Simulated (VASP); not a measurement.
A run of VASP 6.6.1:

The input INCAR:

```
SYSTEM = PrMgH
  ALGO = All
  EDIFF = 1E-6
  ENCUT = 690
  GGA = PE
  GGA_COMPAT = .False.
  ISEARCH = 1
  ISIF = 2
  ISMEAR = 0
  KPAR = 4
  LASPH = .True.
  LCHARG = .True.
  LMAXMIX = 6
  LREAL = .False.
  LVHAR = .True.
  LWAVE = .False.
  NBANDS = 15
  NELM = 300
  PREC = Accurate
  SIGMA = 0.1
```

The input KPOINTS:

```
k-points
0
Gamma
  14 14 10
  0 0 0
```

POSCAR

```
PrMgH
1.0
    3.5393702019      0.0000000000      0.0000000000
    0.0000000000      3.5393702019      0.0000000000
    0.0000000000      0.0000000000      4.7485504365
Pr Mg H
1 1 1
Direct
    0.0000000000      0.0000000000      0.0000000000
    0.5000000000      0.5000000000      0.5000000000
    0.0000000000      0.0000000000      0.5000000000
```

Potentials or basis: VASP PAW PBE potentials, release 64 (Pr, Mg, H).

Command:

```bash
$ cat potpaw_PBE.64/Pr/POTCAR potpaw_PBE.64/Mg/POTCAR potpaw_PBE.64/H/POTCAR > POTCAR
$ mpirun -np 4 vasp_std > vasp.out
```

Hardware: 4 MPI ranks on Intel(R) Xeon(R) Platinum 8488C (Sapphire Rapids), with other jobs on the host.

**Question.** Estimate the wall time of this run.

**Answer.** It took 4.9 min on 4 MPI ranks on Intel(R) Xeon(R) Platinum 8488C (Sapphire Rapids) (shared host), peak memory 0.76 GiB a rank. Counts: scf iterations 108, k points 216.
